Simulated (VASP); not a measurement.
# MoS2 in VASP: single point with PBEsol+D3(BJ)

Aim: the single point of MoS2 with PBEsol+D3(BJ).

Everything below comes from runs of VASP 6.6.1. Logs are shortened: lines on timing, memory, paths and dates and some standing lists are left out, and cuts for length are marked.

**1. The cell of the first run**

The cell holds a slab with vacuum, 3 atoms: a = 3.117 Å, b = 3.117 Å, c = 25.050 Å, α = 90.00°, β = 90.00°, γ = 120.00°.

**2. Single point, PBEsol+D3(BJ)**

INCAR

```
SYSTEM = MoS2
PREC     = Accurate       ! precision mode
ENCUT    = 400            ! plane-wave cutoff, eV
EDIFF    = 1E-6           ! SCF threshold, eV
ISMEAR   = 0              ! smearing method
SIGMA    = 0.04           ! smearing width, eV
LREAL    = .FALSE.        ! projectors in reciprocal space
LASPH    = .TRUE.         ! aspherical terms in the spheres
NELM     = 120            ! most SCF steps
ALGO     = Normal         ! electronic algorithm
ISIF     = 2              ! what is computed and relaxed
LWAVE    = .FALSE.        ! write WAVECAR
LCHARG   = .FALSE.        ! write CHGCAR
LDIPOL   = .TRUE.       
IDIPOL   = 3            
DIPOL    = 0.5 0.5 0.647
GGA      = PS             ! functional
IVDW     = 12             ! dispersion correction
NBANDS   = 20             ! bands
GGA_COMPAT= .FALSE.      
NELMDL   = -8
```

KPOINTS

```
regular mesh
0
G
  12 12 1
  0 0 0
```

POSCAR

```
MoS2
1.0
    3.1168850776      0.0000000000      0.0000000000
   -1.5584425388      2.6993016579      0.0000000000
    0.0000000000      0.0000000000     25.0498154914
S Mo
2 1
Direct
    0.3333333333      0.6666666667      0.5836421545
    0.3333333333      0.6666666667      0.7097636837
    0.6666666667      0.3333333333      0.6474602130
```

Potentials or basis: VASP PAW PBE potentials, release 64 (S, Mo_sv).

The run is started by

```bash
cat potpaw_PBE.64/S/POTCAR potpaw_PBE.64/Mo_sv/POTCAR > POTCAR
mpirun -np 1 vasp_std > vasp.out
```

OUTCAR:

```text
SYSTEM = MoS2
   PREC = Accurate
   ENCUT = 400
   EDIFF = 1E-6
   ISMEAR = 0
   LREAL = .FALSE.
   LASPH = .TRUE.
   NELM = 120
   ISIF = 2
   GGA = PS
   IVDW = 12
   NELMDL = -8
 IVDW          = 12

 ion  position               nearest neighbor table
   1  0.333  0.667  0.584-   3 2.41   3 2.41   3 2.41
   2  0.333  0.667  0.710-   3 2.38   3 2.38   3 2.38
   3  0.667  0.333  0.647-   2 2.38   2 2.38   2 2.38   1 2.41   1 2.41   1 2.41

  LATTYP: Found a hexagonal cell.
 ALAT       =     3.1168850776
 C/A-ratio  =     8.0368107478

  Lattice vectors:

 A1 = (   3.1168850776,   0.0000000000,   0.0000000000)
 A2 = (  -1.5584425388,   2.6993016579,   0.0000000000)
 A3 = (   0.0000000000,   0.0000000000,  25.0498154914)

Analysis of symmetry for initial positions (statically):
=====================================================================
 Subroutine PRICEL returns:
 Original cell was already a primitive cell.

 Routine SETGRP: Setting up the symmetry group for a
 hexagonal supercell.

 Subroutine GETGRP returns: Found  6 space group operations
 (whereof  6 operations were pure point group operations)
 out of a pool of 24 trial point group operations.

The static configuration has the point symmetry C_3v.

Analysis of symmetry for dynamics (positions and initial velocities):
=====================================================================
 Subroutine PRICEL returns:
 Original cell was already a primitive cell.

 Routine SETGRP: Setting up the symmetry group for a
 hexagonal supercell.

 Subroutine GETGRP returns: Found  6 space group operations
 (whereof  6 operations were pure point group operations)
 out of a pool of 24 trial point group operations.

The dynamic configuration has the point symmetry C_3v.

 Subroutine INISYM returns: Found  6 space group operations
 (whereof  6 operations are pure point group operations),
 and found     1 'primitive' translations

----------------------------------------------------------------------------------------

                                     Primitive cell

  volume of cell :     210.7544

  direct lattice vectors                    reciprocal lattice vectors
     3.116885078  0.000000000  0.000000000     0.320833132  0.185233095  0.000000000
    -1.558442539  2.699301658  0.000000000     0.000000000  0.370466190  0.000000000
     0.000000000  0.000000000 25.049815491     0.000000000  0.000000000  0.039920454

  length of vectors
     3.116885078  3.116885078 25.049815491     0.370466190  0.370466190  0.039920454

  position of ions in fractional coordinates (direct lattice)
     0.333333333  0.666666667  0.583642154
     0.333333333  0.666666667  0.709763684
     0.666666667  0.333333333  0.647460213

  ion indices of the primitive-cell ions
   primitive index   ion index
                 1           1
                 2           2
                 3           3

----------------------------------------------------------------------------------------

 KPOINTS: regular mesh

Automatic generation of k-mesh.
 Grid dimensions read from file:
 generate k-points for:   12   12    1

 Generating k-lattice:

  Cartesian coordinates                     Fractional coordinates (reciprocal lattice)
     0.026736094  0.015436091  0.000000000     0.083333333  0.000000000  0.000000000
     0.000000000  0.030872182  0.000000000     0.000000000  0.083333333  0.000000000
     0.000000000  0.000000000  0.039920454     0.000000000  0.000000000  1.000000000

  Length of vectors
     0.030872182  0.030872182  0.039920454

  Shift w.r.t. Gamma in fractional coordinates (k-lattice)
     0.000000000  0.000000000  0.000000000

 Subroutine IBZKPT returns following result:
 ===========================================

 Found     19 irreducible k-points:

 Following reciprocal coordinates:
            Coordinates               Weight
  0.000000  0.000000  0.000000      1.000000
  0.083333  0.000000  0.000000      6.000000
  0.166667  0.000000  0.000000      6.000000
  0.250000  0.000000  0.000000      6.000000
  0.333333  0.000000  0.000000      6.000000
  0.416667  0.000000  0.000000      6.000000
[... 11 lines left out ...]
  0.333333  0.250000  0.000000     12.000000
  0.333333  0.333333  0.000000      2.000000
   k-points           NKPTS =     19   k-points in BZ     NKDIM =     19   number of bands    NBANDS=     20
   number of dos      NEDOS =    301   number of ions     NIONS =      3
   total plane-waves  NPLWV =  67200
   dimension x,y,z NGX =    20 NGY =   20 NGZ =  168
   dimension x,y,z NGXF=    40 NGYF=   40 NGZF=  336
   ions per type =               2   1
   NGX,Y,Z   is equivalent  to a cutoff of  10.67, 10.67, 11.15 a.u.
   NGXF,Y,Z  is equivalent  to a cutoff of  21.33, 21.33, 22.30 a.u.
 SYSTEM =  MoS2
   PREC   = accura    normal or accurate (medium, high low for compatibility)
   ISTART =      0    job   : 0-new  1-cont  2-samecut
   ICHARG =      2    charge: 1-file 2-atom 10-const
   ISPIN  =      1    spin polarized calculation?
   LNONCOLLINEAR =      F non collinear calculations
   LSORBIT =      F    spin-orbit coupling
   LASPH  =      T    aspherical Exc in radial PAW
   ENCUT  =  400.0 eV  29.40 Ry    5.42 a.u.   5.08  5.08 40.85*2*pi/ulx,y,z
   NELM   =    120;   NELMIN=  2; NELMDL= -8     # of ELM steps
   EDIFF  = 0.1E-05   stopping-criterion for ELM
   LREAL  =      F    real-space projection
   EDIFFG = 0.1E-04   stopping-criterion for IOM
   NSW    =      0    number of steps for IOM
   IBRION =     -1    ionic relax: 0-MD 1-quasi-New 2-CG
   NFREE  =      0    steps in history (QN), initial steepest desc. (CG)
   ISIF   =      2    stress and relaxation
   ISYM   =      2    0-nonsym 1-usesym 2-fastsym
   POTIM  = 0.5000    time-step for ionic-motion
   TEBEG  =    0.0;   TEEND  =   0.0 temperature during run
   PSTRESS=    0.0 pullay stress
   NELECT =      26.0000    total number of electrons
   NUPDOWN=      -1.0000    fix difference up-down
   EMIN   =  10.00;   EMAX   =-10.00  energy-range for DOS
   EFERMI =   0.00;   METHOD = LEGACY
   ISMEAR =     0;   SIGMA  =   0.04  broadening in eV -4-tet -1-fermi 0-gaus
   EFERMI_NEDOS =   21; number of points for ismear=-14 and -15
   IALGO  =     38    algorithm
   IMIX   =      4    mixing-type and parameters
     AMIX     =   0.40;   BMIX     =  1.00
     AMIX_MAG =   1.60;   BMIX_MAG =  1.00
  volume/ion in A,a.u.               =      70.25       474.08
  Fermi-wavevector in a.u.,A,eV,Ry     =   0.814968  1.540066  9.036612  0.664172
  Thomas-Fermi vector in A             =   1.924970
   LORBIT       =      0    0 simple, 1 ext, 2 COOP (PROOUT), +10 PAW based schemes
   GGA     = PS    functional components
   LHFCALC =     F    Hartree Fock is set to
   AEXX    =    0.0000 exact exchange contribution
   IVDW    =    12    specifies the selected vdW correction
   LEPSILON=     F    determine dielectric tensor
   LRPA    =     F    only Hartree local field effects (RPA)
 non-spin polarized calculation
 Gauss-broadening in eV      SIGMA  =   0.04
  energy-cutoff  :      400.00
  volume of cell :      210.75
 maximum number of plane-waves:      3865
   NGX = 11   NGY = 11   NGZ = 81

 dipolmoment           0.000000      0.000000     -0.000969 electrons x Angstroem

 number of electron      26.0000001 magnetization

 dipolmoment           0.000000      0.000000      0.001311 electrons x Angstroem

 Free energy of the ion-electron system (eV)
  ---------------------------------------------------
  ext. energy  EPLUGINS =         0.00000000
  ---------------------------------------------------
  free energy    TOTEN  =       -23.40861303 eV

  energy without entropy =      -23.40861303  energy(sigma->0) =      -23.40861303

 E-fermi :  -2.3624     XC(G=0):  -3.1451

 val. band max:       -2.6695725106   @ k =   0.3333   0.3333   0.0000
 cond. band min:      -0.8112634982   @ k =   0.1667   0.1667   0.0000
 fundamental gap:      1.8583090125
 Fermi energy:        -2.3624189075

 k-point     1 :       0.0000    0.0000    0.0000
  band No.  band energies     occupation
      1     -63.3691      2.00000
      2     -37.5967      2.00000
      3     -37.2981      2.00000
      4     -37.2981      2.00000
      5     -16.9407      2.00000
      6     -15.6360      2.00000
[... 12 lines left out ...]
     19       2.9253      0.00000
     20       3.3636      0.00000

 k-point     2 :       0.0833    0.0000    0.0000
  band No.  band energies     occupation
      1     -63.3658      2.00000
      2     -37.5904      2.00000
      3     -37.3300      2.00000
      4     -37.3053      2.00000
      5     -16.8280      2.00000
      6     -15.5871      2.00000
[... 12 lines left out ...]
     19       3.0684      0.00000
     20       3.5243      0.00000

 k-point     3 :       0.1667    0.0000    0.0000
  band No.  band energies     occupation
      1     -63.3567      2.00000
      2     -37.5732      2.00000
      3     -37.4165      2.00000
      4     -37.3249      2.00000
      5     -16.5067      2.00000
      6     -15.4479      2.00000
[... 12 lines left out ...]
     19       3.4848      0.00000
     20       3.9545      0.00000

 k-point     4 :       0.2500    0.0000    0.0000
  band No.  band energies     occupation
      1     -63.3442      2.00000
      2     -37.5497      2.00000
      3     -37.5328      2.00000
      4     -37.3516      2.00000
      5     -16.0276      2.00000
      6     -15.2418      2.00000
[... 314 lines left out ...]
 k-point    18 :       0.3333    0.2500    0.0000
  band No.  band energies     occupation
      1     -63.3147      2.00000
      2     -37.6804      2.00000
      3     -37.5398      2.00000
      4     -37.4935      2.00000
      5     -14.6496      2.00000
      6     -14.5703      2.00000
[... 12 lines left out ...]
     19       5.6138      0.00000
     20       6.6939      0.00000

 k-point    19 :       0.3333    0.3333    0.0000
  band No.  band energies     occupation
      1     -63.3130      2.00000
      2     -37.6448      2.00000
      3     -37.5949      2.00000
      4     -37.4903      2.00000
      5     -14.5853      2.00000
      6     -14.4925      2.00000
[... 12 lines left out ...]
     19       4.8819      0.00000
     20       6.9860      0.00000

------------------------ aborting loop because EDIFF is reached ----------------------------------------

 vacuum level on the upper side and lower side of the slab       (xc-potential included)         0.006        -0.022

 Edisp (eV)   -0.74828

 E8    (eV) :    -0.4906

  FORCE on cell =-STRESS in cart. coord.  units (eV):
  Direction    XX          YY          ZZ          XY          YZ          ZX
  --------------------------------------------------------------------------------------
  -------------------------------------------------------------------------------------
  Total      -0.40893    -0.40893    -1.05056     0.00000     0.00000     0.00000
  in kB      -3.10870    -3.10870    -7.98647     0.00000     0.00000     0.00000
  external pressure =       -4.73 kB  Pullay stress =        0.00 kB

 VOLUME and BASIS-vectors are now :
 -----------------------------------------------------------------------------
  energy-cutoff  :      400.00
  volume of cell :      210.75
      direct lattice vectors                 reciprocal lattice vectors
     3.116885078  0.000000000  0.000000000     0.320833132  0.185233095  0.000000000
    -1.558442539  2.699301658  0.000000000     0.000000000  0.370466190  0.000000000
     0.000000000  0.000000000 25.049815491     0.000000000  0.000000000  0.039920454

 POSITION                                       TOTAL-FORCE (eV/Angst)
 -----------------------------------------------------------------------------------
     -0.00000      1.79953     14.62013         0.000000     -0.000000      0.585767
     -0.00000      1.79953     17.77945        -0.000000      0.000000      0.001295
      1.55844      0.89977     16.21876         0.000000      0.000000     -0.587062
 -----------------------------------------------------------------------------------
    total drift:                               -0.000001      0.000000      0.000153

  FREE ENERGIE OF THE ION-ELECTRON SYSTEM (eV)
  ---------------------------------------------------
  free  energy   TOTEN  =       -24.1568918843 eV

  energy  without entropy=      -24.1568918843  energy(sigma->0) =      -24.15689188

 vacuum level on the upper side and lower side of the slab         3.217         3.189
```

Wall time 75 s (1 thread of Intel Xeon Platinum 8488C (Sapphire Rapids), shared host); peak memory 0.26 GiB.

Results:

* Free energy: -24.1569 eV
* Largest force: 0.587 eV/Å
* Band gap on the k mesh: 1.86 eV (least direct gap 1.93 eV)
* Dispersion energy per atom: -0.249 eV

Forces in eV/Å, atoms in the order of the input:
```
S    0.000  0.000  0.586
S    0.000  0.000  0.001
Mo   0.000  0.000 -0.587
```

Levels at points of the mesh, in eV from the valence-band top:
| k point | band 11 | band 12 | band 13 | band 14 | band 15 | band 16 |
| --- | --- | --- | --- | --- | --- | --- |
| (0.00, 0.00, 0.00) | -1.35 | -1.35 | -0.24 | 2.92 | 2.92 | 3.17 |
| (0.50, 0.00, 0.00) | -2.06 | -0.80 | -0.70 | 2.50 | 2.95 | 3.92 |

Caveat: the PAW data sets were made with another functional, which shifts forces and pressure a little.
